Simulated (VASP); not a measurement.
# HfS2 in VASP: single point with PBE

Aim: the single point of HfS2 with PBE.

Program: VASP 6.6.1. These are calculated values, not measurements. Logs are shortened: lines on timing, memory, paths and dates and some standing lists are left out, and cuts for length are marked.

## 1. The cell of the first run

The cell holds a slab with vacuum, 9 atoms: a = 6.343 Å, b = 6.343 Å, c = 21.080 Å, α = 90.00°, β = 90.00°, γ = 120.00°.

## 2. Single point, PBE

The input, INCAR:

```
SYSTEM = HfS2
PREC = Accurate
ENCUT = 400
EDIFF = 1E-6
ISMEAR = 0
SIGMA = 0.04
LREAL = .FALSE.
LASPH = .TRUE.
NELM = 120
ALGO = Normal
ISIF = 2
LWAVE = .FALSE.
LCHARG = .FALSE.
LDIPOL = .TRUE.
IDIPOL = 3
DIPOL = 0.5 0.5 0.419
GGA = PE
NBANDS = 43
GGA_COMPAT = .FALSE.
NELMDL = -8
```

The input, KPOINTS:

```
regular mesh
0
G
  6 6 1
  0 0 0
```

The input, POSCAR:

```
HfS2
1.0
    0.0000000000      6.3428108485      0.0000000000
   -5.4930353262     -3.1714054242      0.0000000000
    0.0000000000      0.0000000000     21.0800000000
S Hf
6 3
Direct
    0.6666670000      0.6666670000      0.3513895711
    0.3329673959      0.9990156114      0.3513888580
    1.0006271521      0.3329829775      0.3513894015
    0.3340265856      0.3329409095      0.4874388354
    0.9995247012      0.6656150950      0.4874393154
    0.6667098637      1.0001178634      0.4874382268
    0.3334198280      0.6662261835      0.4195927107
    0.0000878154     -0.0004401625      0.4196411344
    0.6667515486      0.3328903159      0.4188728528
```

Potentials or basis: VASP PAW PBE potentials, release 64 (S, Hf_pv).

Run with:

```console
$ cat potpaw_PBE.64/S/POTCAR potpaw_PBE.64/Hf_pv/POTCAR > POTCAR
$ mpirun -np 1 vasp_std > vasp.out
```

OUTCAR:

```text
SYSTEM = HfS2
   PREC = Accurate
   ENCUT = 400
   EDIFF = 1E-6
   ISMEAR = 0
   LREAL = .FALSE.
   LASPH = .TRUE.
   NELM = 120
   ISIF = 2
   GGA = PE
   NELMDL = -8

 ion  position               nearest neighbor table
   1  0.667  0.667  0.351-   9 2.55   7 2.56   8 2.56
   2  0.333  0.999  0.351-   9 2.55   7 2.56   8 2.56
   3  0.001  0.333  0.351-   9 2.55   7 2.56   8 2.56
   4  0.334  0.333  0.487-   8 2.55   7 2.55   9 2.56
   5  1.000  0.666  0.487-   8 2.55   7 2.55   9 2.56
   6  0.667  0.000  0.487-   8 2.55   7 2.55   9 2.56
   7  0.333  0.666  0.420-   4 2.55   6 2.55   5 2.55   2 2.56   3 2.56   1 2.56   8 3.66   8 3.66
                             8 3.66   9 3.66   9 3.66   9 3.66
   8  0.000  1.000  0.420-   6 2.55   4 2.55   5 2.55   2 2.56   3 2.56   1 2.56   7 3.66   7 3.66
                             7 3.66   9 3.66   9 3.66   9 3.66
   9  0.667  0.333  0.419-   1 2.55   3 2.55   2 2.55   5 2.56   6 2.56   4 2.56   7 3.66   8 3.66
                             8 3.66   7 3.66   7 3.66   8 3.66

  LATTYP: Found a hexagonal cell.
 ALAT       =     6.3428108485
 C/A-ratio  =     3.3234476801

  Lattice vectors:

 A1 = (   0.0000000000,   6.3428108485,   0.0000000000)
 A2 = (  -5.4930353262,  -3.1714054242,   0.0000000000)
 A3 = (   0.0000000000,   0.0000000000,  21.0800000000)

Analysis of symmetry for initial positions (statically):
=====================================================================
 Subroutine PRICEL returns:
 Original cell was already a primitive cell.

 Routine SETGRP: Setting up the symmetry group for a
 hexagonal supercell.

 Subroutine GETGRP returns: Found  1 space group operations
 (whereof  1 operations were pure point group operations)
 out of a pool of 24 trial point group operations.

The static configuration has the point symmetry C_1 .

Analysis of symmetry for dynamics (positions and initial velocities):
=====================================================================
 Subroutine PRICEL returns:
 Original cell was already a primitive cell.

 Routine SETGRP: Setting up the symmetry group for a
 hexagonal supercell.

 Subroutine GETGRP returns: Found  1 space group operations
 (whereof  1 operations were pure point group operations)
 out of a pool of 24 trial point group operations.

The dynamic configuration has the point symmetry C_1 .

 Subroutine INISYM returns: Found  1 space group operations
 (whereof  1 operations are pure point group operations),
 and found     1 'primitive' translations

----------------------------------------------------------------------------------------

                                     Primitive cell

  volume of cell :     734.4543

  direct lattice vectors                    reciprocal lattice vectors
     0.000000000  6.342810849  0.000000000    -0.091024355  0.157658808  0.000000000
    -5.493035326 -3.171405424  0.000000000    -0.182048711  0.000000000  0.000000000
     0.000000000  0.000000000 21.080000000     0.000000000  0.000000000  0.047438330

  length of vectors
     6.342810849  6.342810848 21.080000000     0.182048711  0.182048711  0.047438330

  position of ions in fractional coordinates (direct lattice)
     0.666667000  0.666667000  0.351389571
     0.332967396  0.999015611  0.351388858
     0.000627152  0.332982978  0.351389402
     0.334026586  0.332940910  0.487438835
     0.999524701  0.665615095  0.487439315
     0.666709864  0.000117863  0.487438227
     0.333419828  0.666226184  0.419592711
     0.000087815  0.999559838  0.419641134
     0.666751549  0.332890316  0.418872853

  ion indices of the primitive-cell ions
   primitive index   ion index
                 1           1
                 2           2
                 3           3
                 4           4
                 5           5
                 6           6
                 7           7
                 8           8
                 9           9

----------------------------------------------------------------------------------------

 KPOINTS: regular mesh

Automatic generation of k-mesh.
 Grid dimensions read from file:
 generate k-points for:    6    6    1

 Generating k-lattice:

  Cartesian coordinates                     Fractional coordinates (reciprocal lattice)
    -0.015170726  0.026276468  0.000000000     0.166666667  0.000000000  0.000000000
    -0.030341452  0.000000000  0.000000000     0.000000000  0.166666667  0.000000000
     0.000000000  0.000000000  0.047438330     0.000000000  0.000000000  1.000000000

  Length of vectors
     0.030341452  0.030341452  0.047438330

  Shift w.r.t. Gamma in fractional coordinates (k-lattice)
     0.000000000  0.000000000  0.000000000

 Subroutine IBZKPT returns following result:
 ===========================================

 Found     20 irreducible k-points:

 Following reciprocal coordinates:
            Coordinates               Weight
  0.000000  0.000000  0.000000      1.000000
  0.166667  0.000000  0.000000      2.000000
  0.000000  0.166667  0.000000      2.000000
 -0.166667  0.166667  0.000000      2.000000
  0.333333 -0.000000  0.000000      2.000000
  0.000000  0.333333  0.000000      2.000000
[... 12 lines left out ...]
  0.500000 -0.166667  0.000000      2.000000
  0.333333  0.333333  0.000000      2.000000
   k-points           NKPTS =     20   k-points in BZ     NKDIM =     20   number of bands    NBANDS=     43
   number of dos      NEDOS =    301   number of ions     NIONS =      9
   total plane-waves  NPLWV = 246960
   dimension x,y,z NGX =    42 NGY =   42 NGZ =  140
   dimension x,y,z NGXF=    84 NGYF=   84 NGZF=  280
   ions per type =               6   3
   NGX,Y,Z   is equivalent  to a cutoff of  11.01, 11.01, 11.04 a.u.
   NGXF,Y,Z  is equivalent  to a cutoff of  22.02, 22.02, 22.08 a.u.
 SYSTEM =  HfS2
   PREC   = accura    normal or accurate (medium, high low for compatibility)
   ISTART =      0    job   : 0-new  1-cont  2-samecut
   ICHARG =      2    charge: 1-file 2-atom 10-const
   ISPIN  =      1    spin polarized calculation?
   LNONCOLLINEAR =      F non collinear calculations
   LSORBIT =      F    spin-orbit coupling
   LASPH  =      T    aspherical Exc in radial PAW
   ENCUT  =  400.0 eV  29.40 Ry    5.42 a.u.  10.34 10.34 34.38*2*pi/ulx,y,z
   NELM   =    120;   NELMIN=  2; NELMDL= -8     # of ELM steps
   EDIFF  = 0.1E-05   stopping-criterion for ELM
   LREAL  =      F    real-space projection
   EDIFFG = 0.1E-04   stopping-criterion for IOM
   NSW    =      0    number of steps for IOM
   IBRION =     -1    ionic relax: 0-MD 1-quasi-New 2-CG
   NFREE  =      0    steps in history (QN), initial steepest desc. (CG)
   ISIF   =      2    stress and relaxation
   ISYM   =      2    0-nonsym 1-usesym 2-fastsym
   POTIM  = 0.5000    time-step for ionic-motion
   TEBEG  =    0.0;   TEEND  =   0.0 temperature during run
   PSTRESS=    0.0 pullay stress
   NELECT =      66.0000    total number of electrons
   NUPDOWN=      -1.0000    fix difference up-down
   EMIN   =  10.00;   EMAX   =-10.00  energy-range for DOS
   EFERMI =   0.00;   METHOD = LEGACY
   ISMEAR =     0;   SIGMA  =   0.04  broadening in eV -4-tet -1-fermi 0-gaus
   EFERMI_NEDOS =   21; number of points for ismear=-14 and -15
   IALGO  =     38    algorithm
   IMIX   =      4    mixing-type and parameters
     AMIX     =   0.40;   BMIX     =  1.00
     AMIX_MAG =   1.60;   BMIX_MAG =  1.00
  volume/ion in A,a.u.               =      81.61       550.70
  Fermi-wavevector in a.u.,A,eV,Ry     =   0.733277  1.385692  7.315781  0.537695
  Thomas-Fermi vector in A             =   1.825946
   LORBIT       =      0    0 simple, 1 ext, 2 COOP (PROOUT), +10 PAW based schemes
   GGA     = PE    functional components
   LHFCALC =     F    Hartree Fock is set to
   AEXX    =    0.0000 exact exchange contribution
   IVDW    =     0    specifies the selected vdW correction
   LEPSILON=     F    determine dielectric tensor
   LRPA    =     F    only Hartree local field effects (RPA)
 non-spin polarized calculation
 Gauss-broadening in eV      SIGMA  =   0.04
  energy-cutoff  :      400.00
  volume of cell :      734.45
 maximum number of plane-waves:     13366
 NGX is ok and might be reduce to    42
   NGX = 21   NGY = 21   NGZ = 69

 dipolmoment           0.000000      0.000000     -0.000001 electrons x Angstroem

 number of electron      66.0000003 magnetization

 dipolmoment           0.000000      0.000000      0.001182 electrons x Angstroem

 Free energy of the ion-electron system (eV)
  ---------------------------------------------------
  ext. energy  EPLUGINS =         0.00000000
  ---------------------------------------------------
  free energy    TOTEN  =       -68.76344112 eV

  energy without entropy =      -68.76344112  energy(sigma->0) =      -68.76344112

 E-fermi :  -3.6074     XC(G=0):  -3.1383

 val. band max:       -3.8179298207   @ k =   0.0000   0.0000   0.0000
 cond. band min:      -2.4418429050   @ k =   0.5000  -0.0000   0.0000
 fundamental gap:      1.3760869157
 Fermi energy:        -3.6074388587

 k-point     1 :       0.0000    0.0000    0.0000
  band No.  band energies     occupation
      1     -34.4911      2.00000
      2     -34.4911      2.00000
      3     -34.4892      2.00000
      4     -34.4892      2.00000
      5     -34.4800      2.00000
      6     -34.4430      2.00000
[... 35 lines left out ...]
     42      -0.1492      0.00000
     43       1.5477      0.00000

 k-point     2 :       0.1667    0.0000    0.0000
  band No.  band energies     occupation
      1     -34.5178      2.00000
      2     -34.5101      2.00000
      3     -34.4770      2.00000
      4     -34.4592      2.00000
      5     -34.4549      2.00000
      6     -34.4443      2.00000
[... 820 lines left out ...]
 k-point    20 :       0.3333    0.3333    0.0000
  band No.  band energies     occupation
      1     -34.5017      2.00000
      2     -34.5015      2.00000
      3     -34.5002      2.00000
      4     -34.4563      2.00000
      5     -34.4535      2.00000
      6     -34.4530      2.00000
[... 35 lines left out ...]
     42       0.1689      0.00000
     43       1.9037      0.00000

------------------------ aborting loop because EDIFF is reached ----------------------------------------

 vacuum level on the upper side and lower side of the slab       (xc-potential included)        -0.238        -0.244

  FORCE on cell =-STRESS in cart. coord.  units (eV):
  Direction    XX          YY          ZZ          XY          YZ          ZX
  --------------------------------------------------------------------------------------
  -------------------------------------------------------------------------------------
  Total       -0.9218371     -0.9220458      0.1515278      0.0001671      0.0003192      0.0005061
  in kB       -2.0109441     -2.0113995      0.3305508      0.0003644      0.0006962      0.0011041
  external PRESSURE =      -1.2305976 kB  Pullay stress =       0.0000000 kB

 VOLUME and BASIS-vectors are now :
 -----------------------------------------------------------------------------
  energy-cutoff  :      400.00
  volume of cell :      734.45
      direct lattice vectors                 reciprocal lattice vectors
     0.000000000  6.342810849  0.000000000    -0.091024355  0.157658808  0.000000000
    -5.493035326 -3.171405424  0.000000000    -0.182048711  0.000000000  0.000000000
     0.000000000  0.000000000 21.080000000     0.000000000  0.000000000  0.047438330

 POSITION                                       TOTAL-FORCE (eV/Angst)
 -----------------------------------------------------------------------------------
     -3.66203      2.11427      7.40729        -0.004724      0.004218     -0.035106
     -5.48763     -1.05633      7.40728        -0.001791     -0.006030     -0.035026
     -1.82909     -1.05205      7.40729         0.006216      0.001595     -0.035102
     -1.82886      1.06278     10.27521         0.002751     -0.004993      0.018820
     -3.65625      4.22886     10.27522        -0.005809      0.000307      0.018719
     -0.00065      4.22844     10.27520         0.003108      0.004682      0.018890
     -3.65960      0.00195      8.84501         0.000075      0.000060      0.010828
     -5.49062     -3.16945      8.84604         0.000150      0.000038      0.005399
     -1.82858      3.17335      8.82984         0.000025      0.000122      0.032577
 -----------------------------------------------------------------------------------
    total drift:                               -0.000220     -0.000186     -0.000207

  FREE ENERGIE OF THE ION-ELECTRON SYSTEM (eV)
  ---------------------------------------------------
  free  energy   TOTEN  =       -68.7634411236 eV

  energy  without entropy=      -68.7634411236  energy(sigma->0) =      -68.76344112

 vacuum level on the upper side and lower side of the slab         2.395         2.388
```

It took 16 min on 1 thread of Intel Xeon Platinum 8259CL at 2.50GHz (Skylake/Cascade Lake), shared host; peak memory 0.71 GiB.

What came out:

| Quantity | Value |
| --- | --- |
| Free energy | -68.7634 eV |
| Largest force | 0.036 eV/Å |
| Band gap on the k mesh | 1.38 eV |

Forces on the atoms (eV/Å):
```
S   -0.005  0.004 -0.035
S   -0.002 -0.006 -0.035
S    0.006  0.002 -0.035
S    0.003 -0.005  0.019
S   -0.006  0.000  0.019
S    0.003  0.005  0.019
Hf   0.000  0.000  0.011
Hf   0.000  0.000  0.005
Hf   0.000  0.000  0.033
```

Caveat: spin-orbit coupling is left out, which moves the levels of the heavy elements.
